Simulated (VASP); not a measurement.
# MgSe in VASP: single point with PBE

Aim: the single point of MgSe with PBE.

Everything below comes from runs of VASP 6.6.1. Logs are shortened: lines on timing, memory, paths and dates and some standing lists are left out, and cuts for length are marked.

**1. The cell of the first run**

The cell holds a slab with vacuum, 6 atoms: a = 3.895 Å, b = 5.508 Å, c = 17.895 Å, α = 90.00°, β = 90.00°, γ = 90.00°.

**2. Single point, PBE**

File INCAR:

```
SYSTEM = MgSe
PREC = Accurate ; ENCUT = 520
EDIFF = 1E-6 ; ISMEAR = 0
SIGMA = 0.03 ; LREAL = .False.
LASPH = .True. ; NELM = 120
ALGO = Normal ; ISIF = 2
LWAVE = .False. ; LCHARG = .False.
LDIPOL = .True. ; IDIPOL = 3
DIPOL = 0.5 0.5 0.500 ; GGA = PE
NBANDS = 21 ; GGA_COMPAT = .False.
NELMDL = -8
```

File KPOINTS:

```
Automatic mesh
0
Gamma
  8 6 1
  0 0 0
```

File POSCAR:

```
MgSe
1.0
    3.8949184039      0.0000000000      0.0000000000
    0.0000000000      5.5082463704      0.0000000000
    0.0000000000      0.0000000000     17.8948860619
Mg Se
3 3
Direct
    0.0000000000      0.0000000000      0.4017747407
    0.5000000000      0.5000000000      0.5000023832
    0.0000000000      0.0000000000      0.5982295090
    0.0000000000      0.5000000000      0.3897975682
    0.5000000000      0.0000000000      0.4999998679
    0.0000000000      0.5000000000      0.6102015791
```

Potentials or basis: VASP PAW PBE potentials, release 64 (Mg, Se).

Launch:

```
$ cat potpaw_PBE.64/Mg/POTCAR potpaw_PBE.64/Se/POTCAR > POTCAR
$ mpirun -np 1 vasp_std > vasp.out
```

OUTCAR:

```text
SYSTEM = MgSe
   PREC = Accurate
   ENCUT = 520
   EDIFF = 1E-6
   ISMEAR = 0
   LREAL = .False.
   LASPH = .True.
   NELM = 120
   ISIF = 2
   GGA = PE
   NELMDL = -8

 ion  position               nearest neighbor table
   1  0.000  0.000  0.402-   5 2.62   5 2.62   4 2.76   4 2.76   3 3.52
   2  0.500  0.500  0.500-   5 2.75   5 2.75   6 2.77   6 2.77   4 2.77   4 2.77
   3  0.000  0.000  0.598-   5 2.62   5 2.62   6 2.76   6 2.76   1 3.52
   4  0.000  0.500  0.390-   1 2.76   1 2.76   2 2.77   2 2.77
   5  0.500  0.000  0.500-   1 2.62   1 2.62   3 2.62   3 2.62   2 2.75   2 2.75
   6  0.000  0.500  0.610-   3 2.76   3 2.76   2 2.77   2 2.77

  LATTYP: Found a simple orthorhombic cell.
 ALAT       =     3.8949184039
 B/A-ratio  =     1.4142135468
 C/A-ratio  =     4.5944187288

  Lattice vectors:

 A1 = (   3.8949184039,   0.0000000000,   0.0000000000)
 A2 = (   0.0000000000,   5.5082463704,   0.0000000000)
 A3 = (   0.0000000000,   0.0000000000,  17.8948860619)

Analysis of symmetry for initial positions (statically):
=====================================================================
 Subroutine PRICEL returns:
 Original cell was already a primitive cell.

 Routine SETGRP: Setting up the symmetry group for a
 simple orthorhombic supercell.

 Subroutine GETGRP returns: Found  8 space group operations
 (whereof  8 operations were pure point group operations)
 out of a pool of  8 trial point group operations.

The static configuration has the point symmetry D_2h.

Analysis of symmetry for dynamics (positions and initial velocities):
=====================================================================
 Subroutine PRICEL returns:
 Original cell was already a primitive cell.

 Routine SETGRP: Setting up the symmetry group for a
 simple orthorhombic supercell.

 Subroutine GETGRP returns: Found  8 space group operations
 (whereof  8 operations were pure point group operations)
 out of a pool of  8 trial point group operations.

The dynamic configuration has the point symmetry D_2h.

 Subroutine INISYM returns: Found  8 space group operations
 (whereof  8 operations are pure point group operations),
 and found     1 'primitive' translations

[... 102 lines left out ...]
   NFREE  =      0    steps in history (QN), initial steepest desc. (CG)
   ISIF   =      2    stress and relaxation
   ISYM   =      2    0-nonsym 1-usesym 2-fastsym
   POTIM  = 0.5000    time-step for ionic-motion
   TEBEG  =    0.0;   TEEND  =   0.0 temperature during run
   PSTRESS=    0.0 pullay stress
   NELECT =      24.0000    total number of electrons
   NUPDOWN=      -1.0000    fix difference up-down
   EMIN   =  10.00;   EMAX   =-10.00  energy-range for DOS
   EFERMI =   0.00;   METHOD = LEGACY
   ISMEAR =     0;   SIGMA  =   0.03  broadening in eV -4-tet -1-fermi 0-gaus
   EFERMI_NEDOS =   21; number of points for ismear=-14 and -15
   IALGO  =     38    algorithm
   IMIX   =      4    mixing-type and parameters
     AMIX     =   0.40;   BMIX     =  1.00
     AMIX_MAG =   1.60;   BMIX_MAG =  1.00
  volume/ion in A,a.u.               =      63.99       431.80
  Fermi-wavevector in a.u.,A,eV,Ry     =   0.649728  1.227808  5.743654  0.422147
  Thomas-Fermi vector in A             =   1.718778
   LORBIT       =      0    0 simple, 1 ext, 2 COOP (PROOUT), +10 PAW based schemes
   GGA     = PE    functional components
   LHFCALC =     F    Hartree Fock is set to
   AEXX    =    0.0000 exact exchange contribution
   IVDW    =     0    specifies the selected vdW correction
   LEPSILON=     F    determine dielectric tensor
   LRPA    =     F    only Hartree local field effects (RPA)
 non-spin polarized calculation
 Gauss-broadening in eV      SIGMA  =   0.03
  energy-cutoff  :      520.00
  volume of cell :      383.92
 maximum number of plane-waves:     10388
 NGX is ok and might be reduce to    30
   NGX = 15   NGY = 21   NGZ = 67

 number of electron      24.0000003 magnetization

 dipolmoment           0.000000      0.000000     -0.000111 electrons x Angstroem

 Free energy of the ion-electron system (eV)
  ---------------------------------------------------
  ext. energy  EPLUGINS =         0.00000000
  ---------------------------------------------------
  free energy    TOTEN  =       -20.22810436 eV

  energy without entropy =      -20.22802125  energy(sigma->0) =      -20.22806280

 E-fermi :  -1.7844     XC(G=0):  -3.9150

 val. band max:       -1.8304456149   @ k =   0.0000   0.5000   0.0000
 cond. band min:      -1.7401310006   @ k =   0.0000   0.0000   0.0000
 fundamental gap:      0.0903146143
 Fermi energy:        -1.7844391080

 k-point     1 :       0.0000    0.0000    0.0000
  band No.  band energies     occupation
      1     -15.4123      2.00000
      2     -13.4531      2.00000
      3     -13.4332      2.00000
      4      -6.2204      2.00000
      5      -6.1187      2.00000
      6      -4.5629      2.00000
[... 469 lines left out ...]
     20       3.7113      0.00000
     21       4.3635      0.00000

------------------------ aborting loop because EDIFF is reached ----------------------------------------

 vacuum level on the upper side and lower side of the slab       (xc-potential included)        -0.092        -0.090

  FORCE on cell =-STRESS in cart. coord.  units (eV):
  Direction    XX          YY          ZZ          XY          YZ          ZX
  --------------------------------------------------------------------------------------
  -------------------------------------------------------------------------------------
  Total        2.5143029     -8.4372789     -0.0885543      0.0000000      0.0000000      0.0000000
  in kB       10.4927065    -35.2105109     -0.3695553      0.0000000      0.0000000      0.0000000
  external PRESSURE =      -8.3624533 kB  Pullay stress =       0.0000000 kB

 VOLUME and BASIS-vectors are now :
 -----------------------------------------------------------------------------
  energy-cutoff  :      520.00
  volume of cell :      383.92
      direct lattice vectors                 reciprocal lattice vectors
     3.894918404  0.000000000  0.000000000     0.256744788  0.000000000  0.000000000
     0.000000000  5.508246370  0.000000000     0.000000000  0.181545983  0.000000000
     0.000000000  0.000000000 17.894886062     0.000000000  0.000000000  0.055881887

 POSITION                                       TOTAL-FORCE (eV/Angst)
 -----------------------------------------------------------------------------------
      0.00000      0.00000      7.18971        -0.000000      0.000000      0.009531
      1.94746      2.75412      8.94749        -0.000000      0.000000      0.000000
      0.00000      0.00000     10.70525        -0.000000      0.000000     -0.009531
      0.00000      2.75412      6.97538        -0.000000      0.000000      0.013335
      1.94746      0.00000      8.94744        -0.000000      0.000000      0.000000
      0.00000      2.75412     10.91949         0.000000      0.000000     -0.013335
 -----------------------------------------------------------------------------------
    total drift:                                0.000000     -0.000000      0.005330

  FREE ENERGIE OF THE ION-ELECTRON SYSTEM (eV)
  ---------------------------------------------------
  free  energy   TOTEN  =       -20.2281043574 eV

  energy  without entropy=      -20.2280212472  energy(sigma->0) =      -20.22806280

 vacuum level on the upper side and lower side of the slab         2.654         2.655
```

Wall time 4.7 min (1 thread of Intel Xeon (Emerald Rapids), shared host); peak memory 0.48 GiB.

Results:

```
Free energy            : -20.2281 eV
Largest force          : 0.013 eV/Å
Band gap on the k mesh : 0.09 eV (least direct gap 0.11 eV)
```

Forces in eV/Å, atoms in the order of the input:
```
Mg   0.000  0.000  0.010
Mg   0.000  0.000  0.000
Mg   0.000  0.000 -0.010
Se   0.000  0.000  0.013
Se   0.000  0.000  0.000
Se   0.000  0.000 -0.013
```

Caveat: semilocal functionals underestimate gaps, and a narrow one can read as zero.
